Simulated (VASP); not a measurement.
# Sn: relaxation of cell and atoms with PBE

Crystal: Sn.

```
Sn
1.0
     0.00000    2.38353    2.38353
     2.38353    0.00000    2.38353
     2.38353    2.38353    0.00000
Sn
2
Direct
  0.87500 0.87500 0.87500
  0.12500 0.12500 0.12500
```

This isn't the form of Sn at room conditions, which is tetragonal (white tin).

| Item | Value |
| --- | --- |
| Program | VASP 6.6.1 |
| Task | relaxation of cell and atoms |
| Functional | PBE |
| Potentials or basis | VASP PAW PBE potentials, release 64 (Sn_d) |
| Cutoff | 600 eV |
| k mesh | 14 × 14 × 14 |
| Occupations | fermi-dirac, width 0.1 eV |
| Spin | no spin polarisation |
| Target pressure | 370 GPa |
| Dipole correction | no |
| Further INCAR settings | ALGO = Normal; EDIFF = 1e-06; IBRION = 2; EDIFFG = -0.005; NSW = 32; ISIF = 3 |

```
Relaxed volume                                             : 13.62 Å³/atom
Relaxed cell                                               : a = 3.378 Å, b = 3.378 Å, c = 3.378 Å, α = 60.00°, β = 60.00°, γ = 60.00°
Space group after relaxing (to 0.1 Å)                      : Fd-3m (No. 227)
Energy change on relaxing (the run minimises the enthalpy) : -193.4 meV/atom
Ionic steps                                                : 4
Pressure after relaxing                                    : 370.1 GPa
Band gap on the k mesh                                     : zero (bands 14 and 15 overlap by 2.43 eV)
```

Step by step:
| step | energy change (eV) | largest force (eV/Å) | pressure (GPa) | volume (Å³) |
| --- | --- | --- | --- | --- |
| 1 | 0.0000 | 0.0000 | 377.54 | 27.08 |
| 2 | -5.2259 | 0.0000 | 278.32 | 29.66 |
| 3 | -0.4069 | 0.0000 | 369.61 | 27.26 |
| 4 | -0.3868 | 0.0000 | 370.05 | 27.25 |

Final structure:
```
Sn
1.0
     0.00000    2.38838    2.38838
     2.38838    0.00000    2.38838
     2.38838    2.38838    0.00000
Sn
2
Direct
  0.87500 0.87500 0.87500
  0.12500 0.12500 0.12500
```

Levels at points of the mesh, in eV from the Fermi level:
| k point | band 11 | band 12 | band 13 | band 14 | band 15 | band 16 | band 17 | band 18 |
| --- | --- | --- | --- | --- | --- | --- | --- | --- |
| (0.00, 0.00, 0.00) | -20.21 | 1.95 | 1.95 | 1.95 | 2.55 | 2.55 | 2.55 | 4.83 |
| (0.50, 0.00, 0.00) | -14.73 | -13.19 | -2.19 | -2.19 | 2.78 | 3.62 | 3.62 | 4.43 |
| (0.50, 0.50, 0.00) | -12.32 | -12.32 | -6.65 | -6.65 | -0.43 | -0.43 | 14.09 | 14.09 |

Wall time 2.9 min on 1 thread of Oxide Virtual Turin-like Processor (shared host), peak memory 0.17 GiB.

Caveat: the cell is relaxed towards a set pressure, so the run minimises the enthalpy, not the energy; spin-orbit coupling is left out, which moves the levels of the heavy elements.
